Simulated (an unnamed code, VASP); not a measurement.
## La in VASP and in the unnamed code

```
CELL_PARAMETERS angstrom
0.00000 2.64899 2.64899
2.64899 0.00000 2.64899
2.64899 2.64899 0.00000
ATOMIC_POSITIONS crystal
La 0.00000 0.00000 0.00000
```

Alike in both runs: task single point; functional PBE; k mesh 14 × 14 × 14; occupations gaussian, width 0.05 eV; no spin polarisation.

|  | VASP | unnamed code |
| --- | --- | --- |
| version | VASP 6.6.1 | unnamed code |
| potentials or method | VASP PAW PBE potentials, release 64 (La) | scalar-relativistic, plane waves, PAW |
| plane-wave cutoff (eV) | 500 | 600 |
| valence electrons in the cell | 11 | 11 |

VASP gave:

- gap on the k mesh at the Fermi level (eV): none
- pressure (GPa): 0.0

Q: Which values does the unnamed code return?

A: gap on the k mesh at the Fermi level (eV): none; pressure (GPa): -0.1.

A gap of «none» marks a metal or a gap that the smearing closes.

Neither program's run includes spin-orbit coupling.
